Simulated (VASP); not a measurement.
# H22SO10: single point with PBE+D3(BJ)

System: H22SO10.

```
O H S
1.0
     7.11379    0.00000    0.00000
     0.00000    7.11379    0.00000
     0.00000    0.00000    7.11379
O H S
10 22 1
Direct
  0.13775 0.57127 0.99043
  0.53289 0.32468 0.05101
  0.03213 0.08058 0.37675
  0.74216 0.20330 0.63735
  0.53794 0.92648 0.24994
  0.19251 0.85331 0.72805
  0.93523 0.25085 0.03624
  0.67115 0.59605 0.33406
  0.49486 0.01851 0.86567
  0.25633 0.71586 0.32053
  0.17220 0.67106 0.88829
  0.24537 0.48549 0.99758
  0.63453 0.37585 0.11987
  0.45869 0.27056 0.15002
  0.97433 0.15730 0.27596
  0.03624 0.93652 0.35697
  0.61029 0.22067 0.59812
  0.81169 0.13127 0.52603
  0.56559 0.95900 0.11739
  0.41531 0.86632 0.24718
  0.08597 0.92239 0.66752
  0.29474 0.95186 0.75327
  0.01239 0.36027 0.01912
  0.90343 0.22903 0.90819
  0.64350 0.72334 0.29236
  0.76494 0.59378 0.42773
  0.54129 0.14707 0.92674
  0.61024 0.02481 0.79866
  0.18345 0.65270 0.21762
  0.30920 0.61883 0.39932
  0.21703 0.49019 0.63865
  0.17948 0.27001 0.48904
  0.32734 0.36058 0.56197
```

```
Program             : VASP 6.6.1
Task                : single point
Functional          : PBE
Dispersion          : D3(BJ)
Potentials or basis : VASP PAW PBE potentials, release 64 (O, H, S)
Cutoff              : 520 eV
k mesh              : 1 × 1 × 1
Occupations         : fermi-dirac, width 0.05 eV
Spin                : no spin polarisation
```

```yaml
Pressure: 0.8 GPa
Largest_force: 2.631 eV/Å
Band_gap_on_the_k_mesh: 4.06 eV
Dispersion_energy_per_atom: -0.036 eV
```

Forces in eV/Å, atoms in the order of the input:
```
O    0.578  0.600 -0.952
O   -1.295 -0.168 -0.944
O   -0.398 -1.561  0.720
O    1.234 -1.417 -1.842
O    1.447  1.180 -0.565
O   -0.365  1.153 -0.214
O   -0.075 -0.502  1.026
O   -0.560 -1.748 -0.873
O    0.364  1.530  1.596
O   -1.549  0.696 -0.933
H   -0.521 -0.617  0.973
H    0.348  0.334 -0.246
H    1.640  1.072  0.739
H   -0.546 -0.426  0.597
H    0.113 -1.139 -0.619
H    0.095  2.379 -0.432
H    0.533 -0.014 -0.026
H   -1.100  1.378  1.858
H   -0.308 -0.281  0.309
H   -0.908 -0.587  0.265
H    1.040 -0.624  0.594
H   -0.635 -0.950  0.089
H    0.447  1.282  0.182
H   -0.777 -0.696 -1.222
H   -0.081  1.103  0.058
H    0.941  0.201  0.935
H   -1.824 -0.684  0.090
H    1.365 -1.027 -1.897
H    0.561  0.271  0.248
H    0.306 -0.558  0.264
H   -0.179  0.402  0.397
H   -0.239 -0.518 -0.157
S    0.350 -0.066 -0.018
```

Stress tensor (GPa, compression positive):
```
 1.67  1.10  0.27
 1.10 -0.39  0.16
 0.27  0.16  1.13
```

Levels at points of the mesh, in eV from the valence-band top:
```tsv
k point	band 42	band 43	band 44	band 45	band 46	band 47
(0.00, 0.00, 0.00)	-0.45	-0.40	0.00	4.06	5.72	6.44
```

It took 61 s on 1 thread of Intel Xeon 8481C (shared host), peak memory 0.4 GiB.

Caveat: the k points lie up to 0.88 Å⁻¹ apart.
